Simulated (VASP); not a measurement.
# La (P6_3/mmc) in VASP: single point with PBEsol

Aim: the single point of La with PBEsol.

All numbers are computed with VASP 6.6.1; they aren't measurements. Logs are shortened: lines on timing, memory, paths and dates and some standing lists are left out, and cuts for length are marked.

### Step 1. The cell of the first run

Symmetry: P6_3/mmc, No. 194, hexagonal system. Conventional cell: a = 3.476 Å, b = 3.476 Å, c = 5.763 Å, α = 90.00°, β = 90.00°, γ = 120.00°. Within 4.6 Å of La (site symmetry -6m2) lie 12 La at 3.48 to 3.51 Å.

### Step 2. Single point, PBEsol

INCAR

```
  ALGO = Normal
  EDIFF = 1E-6
  ENCUT = 520
  GGA = PS
  ISIF = 2
  ISMEAR = -1
  LASPH = T
  LCHARG = T
  LELF = T
  LREAL = F
  LVHAR = T
  LWAVE = F
  NBANDS = 18
  NELM = 80
  PREC = Accurate
  SIGMA = 0.08
```

KPOINTS

```
k-points
0
Gamma
  13 13 7
```

POSCAR

```
La
1.0
    3.4757208912      0.0000000000      0.0000000000
   -1.7378604456      3.0100625882      0.0000000000
    0.0000000000      0.0000000000      5.7633053493
La
2
Direct
    0.3333333333      0.6666666667      0.2500000000
    0.6666666667      0.3333333333      0.7500000000
```

Potentials or basis: VASP PAW PBE potentials, release 64 (La).

Run with:

```sh
cat potpaw_PBE.64/La/POTCAR > POTCAR
mpirun -np 1 vasp_std > vasp.out
```

OUTCAR:

```text
EDIFF = 1E-6
   ENCUT = 520
   GGA = PS
   ISIF = 2
   ISMEAR = -1
   LASPH = T
   LREAL = F
   NELM = 80
   PREC = Accurate

 ion  position               nearest neighbor table
   1  0.333  0.667  0.250-   2 3.51   2 3.51   2 3.51   2 3.51   2 3.51   2 3.51
   2  0.667  0.333  0.750-   1 3.51   1 3.51   1 3.51   1 3.51   1 3.51   1 3.51

  LATTYP: Found a hexagonal cell.
 ALAT       =     3.4757208912
 C/A-ratio  =     1.6581611498

  Lattice vectors:

 A1 = (   3.4757208912,   0.0000000000,   0.0000000000)
 A2 = (  -1.7378604456,   3.0100625882,   0.0000000000)
 A3 = (   0.0000000000,   0.0000000000,   5.7633053493)

Analysis of symmetry for initial positions (statically):
=====================================================================
 Subroutine PRICEL returns:
 Original cell was already a primitive cell.

 Routine SETGRP: Setting up the symmetry group for a
 hexagonal supercell.

 Subroutine GETGRP returns: Found 24 space group operations
 (whereof 12 operations were pure point group operations)
 out of a pool of 24 trial point group operations.

The static configuration has the point symmetry D_3d.
 The point group associated with its full space group is D_6h.

Analysis of symmetry for dynamics (positions and initial velocities):
=====================================================================
 Subroutine PRICEL returns:
 Original cell was already a primitive cell.

 Routine SETGRP: Setting up the symmetry group for a
 hexagonal supercell.

 Subroutine GETGRP returns: Found 24 space group operations
 (whereof 12 operations were pure point group operations)
 out of a pool of 24 trial point group operations.

The dynamic configuration has the point symmetry D_3d.
 The point group associated with its full space group is D_6h.

 Subroutine INISYM returns: Found 24 space group operations
 (whereof 12 operations are pure point group operations),
 and found     1 'primitive' translations

----------------------------------------------------------------------------------------

                                     Primitive cell

  volume of cell :      60.2965

  direct lattice vectors                    reciprocal lattice vectors
     3.475720891  0.000000000  0.000000000     0.287710099  0.166109503  0.000000000
    -1.737860446  3.010062588  0.000000000     0.000000000  0.332219006  0.000000000
     0.000000000  0.000000000  5.763305349     0.000000000  0.000000000  0.173511542

  length of vectors
     3.475720891  3.475720891  5.763305349     0.332219006  0.332219006  0.173511542

  position of ions in fractional coordinates (direct lattice)
     0.333333333  0.666666667  0.250000000
     0.666666667  0.333333333  0.750000000

  ion indices of the primitive-cell ions
   primitive index   ion index
                 1           1
                 2           2

----------------------------------------------------------------------------------------

 KPOINTS: k-points

Automatic generation of k-mesh.
 Grid dimensions read from file:
 generate k-points for:   13   13    7

 Generating k-lattice:

  Cartesian coordinates                     Fractional coordinates (reciprocal lattice)
     0.022131546  0.012777654  0.000000000     0.076923077  0.000000000  0.000000000
     0.000000000  0.025555308  0.000000000     0.000000000  0.076923077  0.000000000
     0.000000000  0.000000000  0.024787363     0.000000000  0.000000000  0.142857143

  Length of vectors
     0.025555308  0.025555308  0.024787363

  Shift w.r.t. Gamma in fractional coordinates (k-lattice)
     0.000000000  0.000000000  0.000000000

 Subroutine IBZKPT returns following result:
 ===========================================

 Found     84 irreducible k-points:

 Following reciprocal coordinates:
            Coordinates               Weight
  0.000000  0.000000  0.000000      1.000000
  0.076923  0.000000  0.000000      6.000000
  0.153846  0.000000  0.000000      6.000000
  0.230769  0.000000  0.000000      6.000000
  0.307692  0.000000  0.000000      6.000000
  0.384615  0.000000  0.000000      6.000000
[... 16 lines left out ...]
  0.076923  0.000000  0.142857     12.000000
  0.153846  0.000000  0.142857     12.000000
 [... further k-points ...]
   k-points           NKPTS =     84   k-points in BZ     NKDIM =     84   number of bands    NBANDS=     18
   number of dos      NEDOS =    301   number of ions     NIONS =      2
   total plane-waves  NPLWV =  37632
   dimension x,y,z NGX =    28 NGY =   28 NGZ =   48
   dimension x,y,z NGXF=    56 NGYF=   56 NGZF=   96
   ions per type =               2
   NGX,Y,Z   is equivalent  to a cutoff of  13.39, 13.39, 13.85 a.u.
   NGXF,Y,Z  is equivalent  to a cutoff of  26.79, 26.79, 27.69 a.u.
 SYSTEM =  unknown system
   PREC   = accura    normal or accurate (medium, high low for compatibility)
   ISTART =      0    job   : 0-new  1-cont  2-samecut
   ICHARG =      2    charge: 1-file 2-atom 10-const
   ISPIN  =      1    spin polarized calculation?
   LNONCOLLINEAR =      F non collinear calculations
   LSORBIT =      F    spin-orbit coupling
   LASPH  =      T    aspherical Exc in radial PAW
   ENCUT  =  520.0 eV  38.22 Ry    6.18 a.u.   6.46  6.46 10.72*2*pi/ulx,y,z
   NELM   =     80;   NELMIN=  2; NELMDL= -5     # of ELM steps
   EDIFF  = 0.1E-05   stopping-criterion for ELM
   LREAL  =      F    real-space projection
   EDIFFG = 0.1E-04   stopping-criterion for IOM
   NSW    =      0    number of steps for IOM
   IBRION =     -1    ionic relax: 0-MD 1-quasi-New 2-CG
   NFREE  =      0    steps in history (QN), initial steepest desc. (CG)
   ISIF   =      2    stress and relaxation
   ISYM   =      2    0-nonsym 1-usesym 2-fastsym
   POTIM  = 0.5000    time-step for ionic-motion
   TEBEG  =    0.0;   TEEND  =   0.0 temperature during run
   PSTRESS=    0.0 pullay stress
   NELECT =      22.0000    total number of electrons
   NUPDOWN=      -1.0000    fix difference up-down
   EMIN   =  10.00;   EMAX   =-10.00  energy-range for DOS
   EFERMI =   0.00;   METHOD = LEGACY
   ISMEAR =    -1;   SIGMA  =   0.08  broadening in eV -4-tet -1-fermi 0-gaus
   EFERMI_NEDOS =   21; number of points for ismear=-14 and -15
   IALGO  =     38    algorithm
   IMIX   =      4    mixing-type and parameters
     AMIX     =   0.40;   BMIX     =  1.00
     AMIX_MAG =   1.60;   BMIX_MAG =  1.00
  volume/ion in A,a.u.               =      30.15       203.45
  Fermi-wavevector in a.u.,A,eV,Ry     =   1.169818  2.210636 18.619228  1.368475
  Thomas-Fermi vector in A             =   2.306286
   LORBIT       =      0    0 simple, 1 ext, 2 COOP (PROOUT), +10 PAW based schemes
   GGA     = PS    functional components
   LHFCALC =     F    Hartree Fock is set to
   AEXX    =    0.0000 exact exchange contribution
   IVDW    =     0    specifies the selected vdW correction
   LEPSILON=     F    determine dielectric tensor
   LRPA    =     F    only Hartree local field effects (RPA)
 non-spin polarized calculation
  energy-cutoff  :      520.00
  volume of cell :       60.30
 maximum number of plane-waves:      1665
 NGX is ok and might be reduce to    28

 number of electron      21.9999999 magnetization

 Free energy of the ion-electron system (eV)
  ---------------------------------------------------
  ext. energy  EPLUGINS =         0.00000000
  ---------------------------------------------------
  free energy    TOTEN  =       -10.55378880 eV

  energy without entropy =      -10.49002757  energy(sigma->0) =      -10.52190818

 E-fermi :   9.8915     XC(G=0): -10.5708

 val. band max:        9.8793683620   @ k =   0.3077   0.0000   0.4286
 cond. band min:       9.9025637003   @ k =   0.1538   0.0769   0.1429
 fundamental gap:      0.0231953383
 Fermi energy:         9.8915199491

 k-point     1 :       0.0000    0.0000    0.0000
  band No.  band energies     occupation
      1     -22.7669      2.00000
      2     -22.3541      2.00000
      3      -7.5739      2.00000
      4      -5.3930      2.00000
      5      -5.3930      2.00000
      6      -5.1521      2.00000
[... 10 lines left out ...]
     17      11.9150      0.00000
     18      12.0460      0.00000

 k-point     2 :       0.0769    0.0000    0.0000
  band No.  band energies     occupation
      1     -22.7454      2.00000
      2     -22.3421      2.00000
      3      -7.5315      2.00000
      4      -5.5273      2.00000
      5      -5.4327      2.00000
      6      -5.2365      2.00000
[... 10 lines left out ...]
     17      11.9480      0.00000
     18      11.9957      0.00000

 k-point     3 :       0.1538    0.0000    0.0000
  band No.  band energies     occupation
      1     -22.6845      2.00000
      2     -22.3095      2.00000
      3      -7.4081      2.00000
      4      -5.8861      2.00000
      5      -5.5882      2.00000
      6      -5.5368      2.00000
[... 10 lines left out ...]
     17      11.8502      0.00000
     18      12.0694      0.00000

 k-point     4 :       0.2308    0.0000    0.0000
  band No.  band energies     occupation
      1     -22.5942      2.00000
      2     -22.2653      2.00000
      3      -7.2155      2.00000
      4      -6.3622      2.00000
      5      -6.0427      2.00000
      6      -5.6728      2.00000
[... 375 lines left out ...]
      4      -5.3790      2.00000
      5      -5.3790      2.00000
      6      -5.2973      2.00000
[... 10 lines left out ...]
     17      11.8296      0.00000
     18      12.1289      0.00000

 k-point    23 :       0.0769    0.0000    0.1429
  band No.  band energies     occupation
      1     -22.7266      2.00000
      2     -22.3633      2.00000
      3      -7.4329      2.00000
      4      -5.5111      2.00000
      5      -5.4177      2.00000
      6      -5.3674      2.00000
[... 10 lines left out ...]
     17      11.9085      0.00000
     18      12.1283      0.00000

 k-point    24 :       0.1538    0.0000    0.1429
  band No.  band energies     occupation
      1     -22.6669      2.00000
      2     -22.3291      2.00000
      3      -7.3236      2.00000
      4      -5.8632      2.00000
      5      -5.6693      2.00000
      6      -5.5193      2.00000
[... 10 lines left out ...]
     17      11.9716      0.00000
     18      12.0424      0.00000

 [... further k-points ...]

------------------------ aborting loop because EDIFF is reached ----------------------------------------

  FORCE on cell =-STRESS in cart. coord.  units (eV):
  Direction    XX          YY          ZZ          XY          YZ          ZX
  --------------------------------------------------------------------------------------
  -------------------------------------------------------------------------------------
  Total        1.5510374      1.5510374      1.5677332      0.0000000      0.0000000      0.0000000
  in kB       41.2136231     41.2136231     41.6572599      0.0000000      0.0000000      0.0000000
  external PRESSURE =      41.3615020 kB  Pullay stress =       0.0000000 kB

 VOLUME and BASIS-vectors are now :
 -----------------------------------------------------------------------------
  energy-cutoff  :      520.00
  volume of cell :       60.30
      direct lattice vectors                 reciprocal lattice vectors
     3.475720891  0.000000000  0.000000000     0.287710099  0.166109503  0.000000000
    -1.737860446  3.010062588  0.000000000     0.000000000  0.332219006  0.000000000
     0.000000000  0.000000000  5.763305349     0.000000000  0.000000000  0.173511542

 POSITION                                       TOTAL-FORCE (eV/Angst)
 -----------------------------------------------------------------------------------
     -0.00000      2.00671      1.44083         0.000000     -0.000000      0.000000
      1.73786      1.00335      4.32248        -0.000000      0.000000      0.000000
 -----------------------------------------------------------------------------------
    total drift:                                0.000000     -0.000000      0.000000

  FREE ENERGIE OF THE ION-ELECTRON SYSTEM (eV)
  ---------------------------------------------------
  free  energy   TOTEN  =       -10.5537887958 eV

  energy  without entropy=      -10.4900275667  energy(sigma->0) =      -10.52190818
```

It took 65 s on 1 thread of Intel Xeon 8481C, shared host; peak memory 0.25 GiB.

What came out:

```yaml
Free_energy: -10.5538 eV
Pressure: 4.1 GPa
Band_gap_on_the_k_mesh: zero (bands 11 and 12 overlap by 1.61 eV)
```

Caveat: the cell stands under pressure; the PAW data sets were made with another functional, which shifts forces and pressure a little; spin-orbit coupling is left out, which moves the levels of the heavy elements.

The gap in the log of VASP goes by the Fermi energy; the results here count the filled bands.